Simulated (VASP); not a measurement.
# MgGa2O2 (C2/m) in VASP: relaxation of cell and atoms with PBE

Aim: the relaxation of cell and atoms of MgGa2O2 with PBE.

Everything below comes from runs of VASP 6.6.1. Logs are shortened: lines on timing, memory, paths and dates and some standing lists are left out, and cuts for length are marked.

## 1. The cell of the first run

The structure is monoclinic, space group C2/m (No. 12). Conventional cell: a = 5.846 Å, b = 3.312 Å, c = 7.241 Å, α = 90.00°, β = 90.00°, γ = 90.00°. Mg (site symmetry 2/m) has 6 O at 2.18 to 2.21 Å within 2.9 Å. Ga (site symmetry m) has 1 O at 1.80 Å and 3 Ga at 2.48 to 2.50 Å within 2.5 Å. Within 2.4 Å of O (site symmetry m) lie 1 Ga at 1.80 Å and 3 Mg at 2.18 to 2.21 Å.

The cell was generated, and may not be a known phase.

## 2. Relaxation of cell and atoms, PBE

Input file INCAR:

```
SYSTEM = MgGa2O2
PREC = Accurate ; ENCUT = 600
EDIFF = 1E-7 ; ISMEAR = 0
SIGMA = 0.1 ; LREAL = .FALSE.
LASPH = .TRUE. ; NELM = 60
ALGO = Normal ; ISIF = 3
LWAVE = .FALSE. ; LCHARG = .FALSE.
GGA = PE ; IBRION = 2
NSW = 100 ; EDIFFG = -0.01
```

Input file KPOINTS:

```
regular mesh
0
G
  10 10 4
  0 0 0
```

Input file POSCAR:

```
MgGa2O2
1.0
    2.9230775651     -1.6559915790      0.0000000000
    2.9230775651      1.6559915790      0.0000000000
   -0.0004122510      0.0000000000      7.2411402806
Mg Ga O
1 2 2
Direct
    0.0000000000      0.0000000000      0.0000000000
    0.3361617737      0.3361617737      0.6089081733
    0.6638382263      0.6638382263      0.3910918267
    0.3345711905      0.3345711905      0.8581279141
    0.6654288095      0.6654288095      0.1418720859
```

Potentials or basis: VASP PAW PBE potentials, release 64 (Mg, Ga_d, O).

The run is started by

```console
$ cat potpaw_PBE.64/Mg/POTCAR potpaw_PBE.64/Ga_d/POTCAR potpaw_PBE.64/O/POTCAR > POTCAR
$ mpirun -np 1 vasp_std > vasp.out
```

OUTCAR:

```text
SYSTEM = MgGa2O2
   PREC = Accurate
   ENCUT = 600
   EDIFF = 1E-7
   ISMEAR = 0
   LREAL = .FALSE.
   LASPH = .TRUE.
   NELM = 60
   ISIF = 3
   GGA = PE
   IBRION = 2
   NSW = 100
   EDIFFG = -0.01

 ion  position               nearest neighbor table
   1  0.000  0.000  0.000-   5 2.18   5 2.18   4 2.18   4 2.18   4 2.21   5 2.21
   2  0.336  0.336  0.609-   4 1.80   3 2.48   3 2.50   3 2.50
   3  0.664  0.664  0.391-   5 1.80   2 2.48   2 2.50   2 2.50
   4  0.335  0.335  0.858-   2 1.80   1 2.18   1 2.18   1 2.21
   5  0.665  0.665  0.142-   3 1.80   1 2.18   1 2.18   1 2.21

  LATTYP: Found a base centered monoclinic cell.
 ALAT       =     5.8461551302
 B/A-ratio  =     0.5665233105
 C/A-ratio  =     1.2386158306
 COS(beta)  =    -0.0000569318

  Lattice vectors:

 A1 = (   2.9230775651,  -1.6559915790,   0.0000000000)
 A2 = (   2.9230775651,   1.6559915790,   0.0000000000)
 A3 = (  -0.0004122510,   0.0000000000,   7.2411402806)

Analysis of symmetry for initial positions (statically):
=====================================================================
 Subroutine PRICEL returns:
 Original cell was already a primitive cell.

 Routine SETGRP: Setting up the symmetry group for a
 base centered monoclinic supercell.

 Subroutine GETGRP returns: Found  4 space group operations
 (whereof  4 operations were pure point group operations)
 out of a pool of  4 trial point group operations.

The static configuration has the point symmetry C_2h.

Analysis of symmetry for dynamics (positions and initial velocities):
=====================================================================
 Subroutine PRICEL returns:
 Original cell was already a primitive cell.

 Routine SETGRP: Setting up the symmetry group for a
 base centered monoclinic supercell.

 Subroutine GETGRP returns: Found  4 space group operations
 (whereof  4 operations were pure point group operations)
 out of a pool of  4 trial point group operations.

The dynamic configuration has the point symmetry C_2h.

 Subroutine INISYM returns: Found  4 space group operations
 (whereof  4 operations are pure point group operations),
 and found     1 'primitive' translations

----------------------------------------------------------------------------------------

                                     Primitive cell

  volume of cell :      70.1028

  direct lattice vectors                    reciprocal lattice vectors
     2.923077565 -1.655991579  0.000000000     0.171052594 -0.301933903  0.000009738
     2.923077565  1.655991579  0.000000000     0.171052594  0.301933903  0.000009738
    -0.000412251  0.000000000  7.241140281     0.000000000  0.000000000  0.138099797

  length of vectors
     3.359567020  3.359567020  7.241140292     0.347020275  0.347020275  0.138099797

  position of ions in fractional coordinates (direct lattice)
     0.000000000  0.000000000  0.000000000
     0.336161774  0.336161774  0.608908173
     0.663838226  0.663838226  0.391091827
     0.334571191  0.334571191  0.858127914
     0.665428809  0.665428809  0.141872086

  ion indices of the primitive-cell ions
   primitive index   ion index
                 1           1
                 2           2
                 3           3
                 4           4
                 5           5

----------------------------------------------------------------------------------------

 KPOINTS: regular mesh

Automatic generation of k-mesh.
 Grid dimensions read from file:
 generate k-points for:   10   10    4

 Generating k-lattice:

  Cartesian coordinates                     Fractional coordinates (reciprocal lattice)
     0.017105259 -0.030193390  0.000000974     0.100000000  0.000000000 -0.000000000
     0.017105259  0.030193390  0.000000974     0.000000000  0.100000000 -0.000000000
     0.000000000  0.000000000  0.034524949     0.000000000  0.000000000  0.250000000

  Length of vectors
     0.034702028  0.034702028  0.034524949

  Shift w.r.t. Gamma in fractional coordinates (k-lattice)
     0.000000000  0.000000000  0.000000000

 Subroutine IBZKPT returns following result:
 ===========================================

 Found    117 irreducible k-points:

 Following reciprocal coordinates:
            Coordinates               Weight
  0.000000  0.000000  0.000000      1.000000
  0.100000  0.000000  0.000000      4.000000
  0.200000  0.000000  0.000000      4.000000
  0.300000  0.000000  0.000000      4.000000
  0.400000  0.000000  0.000000      4.000000
  0.500000  0.000000  0.000000      2.000000
[... 16 lines left out ...]
  0.300000  0.300000  0.000000      2.000000
  0.400000  0.300000  0.000000      4.000000
 [... further k-points ...]
   k-points           NKPTS =    117   k-points in BZ     NKDIM =    117   number of bands    NBANDS=     24
   number of dos      NEDOS =    301   number of ions     NIONS =      5
   total plane-waves  NPLWV =  47040
   dimension x,y,z NGX =    28 NGY =   28 NGZ =   60
   dimension x,y,z NGXF=    56 NGYF=   56 NGZF=  120
   ions per type =               1   2   2
   NGX,Y,Z   is equivalent  to a cutoff of  13.86, 13.86, 13.78 a.u.
   NGXF,Y,Z  is equivalent  to a cutoff of  27.71, 27.71, 27.55 a.u.
 SYSTEM =  MgGa2O2
   PREC   = accura    normal or accurate (medium, high low for compatibility)
   ISTART =      0    job   : 0-new  1-cont  2-samecut
   ICHARG =      2    charge: 1-file 2-atom 10-const
   ISPIN  =      1    spin polarized calculation?
   LNONCOLLINEAR =      F non collinear calculations
   LSORBIT =      F    spin-orbit coupling
   LASPH  =      T    aspherical Exc in radial PAW
   ENCUT  =  600.0 eV  44.10 Ry    6.64 a.u.   6.71  6.71 14.46*2*pi/ulx,y,z
   NELM   =     60;   NELMIN=  2; NELMDL= -5     # of ELM steps
   EDIFF  = 0.1E-06   stopping-criterion for ELM
   LREAL  =      F    real-space projection
   EDIFFG = -.1E-01   stopping-criterion for IOM
   NSW    =    100    number of steps for IOM
   IBRION =      2    ionic relax: 0-MD 1-quasi-New 2-CG
   NFREE  =      1    steps in history (QN), initial steepest desc. (CG)
   ISIF   =      3    stress and relaxation
   ISYM   =      2    0-nonsym 1-usesym 2-fastsym
   POTIM  = 0.5000    time-step for ionic-motion
   TEBEG  =    0.0;   TEEND  =   0.0 temperature during run
   PSTRESS=    0.0 pullay stress
   NELECT =      40.0000    total number of electrons
   NUPDOWN=      -1.0000    fix difference up-down
   EMIN   =  10.00;   EMAX   =-10.00  energy-range for DOS
   EFERMI =   0.00;   METHOD = LEGACY
   ISMEAR =     0;   SIGMA  =   0.10  broadening in eV -4-tet -1-fermi 0-gaus
   EFERMI_NEDOS =   21; number of points for ismear=-14 and -15
   IALGO  =     38    algorithm
   IMIX   =      4    mixing-type and parameters
     AMIX     =   0.40;   BMIX     =  1.00
     AMIX_MAG =   1.60;   BMIX_MAG =  1.00
  volume/ion in A,a.u.               =      14.02        94.62
  Fermi-wavevector in a.u.,A,eV,Ry     =   1.357843  2.565952 25.085588  1.843739
  Thomas-Fermi vector in A             =   2.484727
   LORBIT       =      0    0 simple, 1 ext, 2 COOP (PROOUT), +10 PAW based schemes
   GGA     = PE    functional components
   LHFCALC =     F    Hartree Fock is set to
   AEXX    =    0.0000 exact exchange contribution
   IVDW    =     0    specifies the selected vdW correction
   LEPSILON=     F    determine dielectric tensor
   LRPA    =     F    only Hartree local field effects (RPA)
 conjugate gradient relaxation of ions
 non-spin polarized calculation
 Gauss-broadening in eV      SIGMA  =   0.10
  energy-cutoff  :      600.00
  volume of cell :       70.10
 maximum number of plane-waves:      2367
   NGX = 13   NGY = 13   NGZ = 29

--------------------------------------- Ionic step        1  -------------------------------------------

 number of electron      40.0000009 magnetization

 Free energy of the ion-electron system (eV)
  ---------------------------------------------------
  ext. energy  EPLUGINS =         0.00000000
  ---------------------------------------------------
  free energy    TOTEN  =       -24.68942607 eV

  energy without entropy =      -24.68602611  energy(sigma->0) =      -24.68772609

------------------------ aborting loop because EDIFF is reached ----------------------------------------

  FORCE on cell =-STRESS in cart. coord.  units (eV):
  Direction    XX          YY          ZZ          XY          YZ          ZX
  --------------------------------------------------------------------------------------
  -------------------------------------------------------------------------------------
  Total       -0.3678559      0.0503455      0.5321953      0.0000000      0.0000000     -0.0107140
  in kB       -8.4072300      1.1506298     12.1631535      0.0000000      0.0000000     -0.2448657
  external PRESSURE =       1.6355178 kB  Pullay stress =       0.0000000 kB
[... 98 lines left out ...]
  FREE ENERGIE OF THE ION-ELECTRON SYSTEM (eV)
  ---------------------------------------------------
  free  energy   TOTEN  =       -24.6964673381 eV

  energy  without entropy=      -24.6948369774  energy(sigma->0) =      -24.69565216

[... ionic steps 4 to 11 ...]

--------------------------------------- Ionic step       12  -------------------------------------------

 number of electron      39.9999995 magnetization

------------------------ aborting loop because EDIFF is reached ----------------------------------------

  FORCE on cell =-STRESS in cart. coord.  units (eV):
  Direction    XX          YY          ZZ          XY          YZ          ZX
  --------------------------------------------------------------------------------------
  -------------------------------------------------------------------------------------
  Total       -0.0016572     -0.0256862     -0.0038483      0.0000000      0.0000000      0.0099558
  in kB       -0.0380285     -0.5894501     -0.0883120      0.0000000      0.0000000      0.2284678
  external PRESSURE =      -0.2385969 kB  Pullay stress =       0.0000000 kB
[... 63 lines left out ...]
  energy  without entropy=      -24.6975723686  energy(sigma->0) =      -24.69836218

--------------------------------------- Ionic step       14  -------------------------------------------

 number of electron      39.9999996 magnetization

 Free energy of the ion-electron system (eV)
  ---------------------------------------------------
  ext. energy  EPLUGINS =         0.00000000
  ---------------------------------------------------
  free energy    TOTEN  =       -24.69916916 eV

  energy without entropy =      -24.69758730  energy(sigma->0) =      -24.69837823

 E-fermi :   4.6827     XC(G=0): -10.4360

 val. band max:        4.5963332311   @ k =  -0.1000  -0.0000   0.2500
 cond. band min:       4.7098382027   @ k =   0.2000   0.0000   0.5000
 fundamental gap:      0.1135049716
 Fermi energy:         4.6826829131

 k-point     1 :       0.0000    0.0000    0.0000
  band No.  band energies     occupation
      1     -14.7300      2.00000
      2     -14.1164      2.00000
      3     -10.8783      2.00000
      4     -10.8780      2.00000
      5     -10.7740      2.00000
      6     -10.7737      2.00000
[... 637 lines left out ...]
     23       9.3997      0.00000
     24      10.4892      0.00000

 [... further k-points ...]
[... 5 lines left out ...]
  --------------------------------------------------------------------------------------
  -------------------------------------------------------------------------------------
  Total       -0.0001803     -0.0146760     -0.0082590      0.0000000      0.0000000      0.0061753
  in kB       -0.0041375     -0.3367960     -0.1895337      0.0000000      0.0000000      0.1417146
  external PRESSURE =      -0.1768224 kB  Pullay stress =       0.0000000 kB
[... 20 lines left out ...]
  FREE ENERGIE OF THE ION-ELECTRON SYSTEM (eV)
  ---------------------------------------------------
  free  energy   TOTEN  =       -24.6991691577 eV

  energy  without entropy=      -24.6975872972  energy(sigma->0) =      -24.69837823

 reached required accuracy - stopping structural energy minimisation
```

Run time: 26 min. Hardware: 1 thread of Intel Xeon Platinum 8488C (Sapphire Rapids), shared host; peak memory 0.4 GiB.

What came out:

```yaml
Free_energy: -24.6992 eV
Relaxed_volume: 13.96 Å³/atom
Relaxed_cell: a = 3.323 Å, b = 3.323 Å, c = 7.299 Å, α = 90.01°, β = 90.01°, γ = 60.01°
Space_group_after_relaxing_to_0.1_Å: P-3m1 (No. 164)
Energy_gained_by_relaxing: 1.9 meV/atom
Ionic_steps: 14
Pressure_after_relaxing: 0.0 GPa
Largest_force_after_relaxing: 0.009 eV/Å
Band_gap_on_the_k_mesh: zero (bands 20 and 21 overlap by 2.29 eV)
```

Forces in eV/Å, atoms in the order of the input:
```
Mg   0.000  0.000  0.000
Ga  -0.001  0.000  0.000
Ga   0.001  0.000  0.000
O   -0.006  0.000  0.007
O    0.006  0.000 -0.007
```

Step by step:
```
step  energy change (eV)  largest force (eV/Å)  pressure (GPa)  volume (Å³)
   1              0.0000                0.1678            0.16        70.10
   2             -0.0055                0.1097           -0.28        70.25
   3             -0.0070                0.0453           -0.62        70.35
   4             -0.0083                0.1641            0.14        69.79
   5             -0.0084                0.1268           -0.02        69.91
   6             -0.0088                0.0931            0.15        69.54
   7             -0.0091                0.0376            0.06        69.69
   8             -0.0093                0.0301            0.12        69.68
   9             -0.0096                0.0249            0.20        69.66
  10             -0.0097                0.0395           -0.02        69.77
  11             -0.0097                0.0341            0.04        69.76
  12             -0.0097                0.0143           -0.02        69.82
  13             -0.0097                0.0147           -0.03        69.82
  14             -0.0097                0.0088           -0.02        69.82
```

Final structure:
```yaml
crystal:
  lattice:
    - [2.87779, -1.66184, -0.00015]
    - [2.87779, 1.66184, -0.00015]
    - [-0.00072, 0.00000, 7.29914]
  atoms:
    - { symbol: Mg, position: [0.00000, 0.00000, 0.00000] }
    - { symbol: Ga, position: [0.33339, 0.33339, 0.61086] }
    - { symbol: Ga, position: [0.66661, 0.66661, 0.38914] }
    - { symbol: O, position: [0.33359, 0.33359, 0.85840] }
    - { symbol: O, position: [0.66641, 0.66641, 0.14160] }
```

The gap in the log of VASP goes by the Fermi energy; the results here count the filled bands.